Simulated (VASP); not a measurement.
A run of VASP 6.6.1 is set up as follows.

File INCAR:

```
PREC = Accurate
ENCUT = 600
EDIFF = 1E-6
ISMEAR = 0
SIGMA = 0.1
LREAL = F
LASPH = T
NELM = 120
ALGO = Normal
ISIF = 2
LWAVE = F
LCHARG = T
GGA = PE
IVDW = 12
LELF = T
LVHAR = T
NBANDS = 9
GGA_COMPAT = F
```

File KPOINTS:

```
regular mesh
0
Gamma
  15 15 8
```

Contents of POSCAR:

```
Mg
1.0
    3.2125484792      0.0000000000      0.0000000000
   -1.6062742396      2.7821485939      0.0000000000
    0.0000000000      0.0000000000      5.1477158736
Mg
2
Direct
    0.3333333333      0.6666666667      0.2500000000
    0.6666666667      0.3333333333      0.7500000000
```

Potentials or basis: VASP PAW PBE potentials, release 64 (Mg).

Command:

```console
$ cat potpaw_PBE.64/Mg/POTCAR > POTCAR
$ mpirun -np 1 vasp_std > vasp.out
```

Task: Predict the pressure.

Result: -2.2 GPa.

Task: Predict the band gap on the k mesh.

Result: Zero (bands 2 and 3 overlap by 2.01 eV).

Task: Predict the dispersion energy per atom.

Result: -0.283 eV.

Timing: the PBE+D3(BJ) single point behind this (2 atoms in its input) took 37 s (wall time) on one MPI rank of Intel Xeon (Emerald Rapids). The host was shared, so the time is rough.
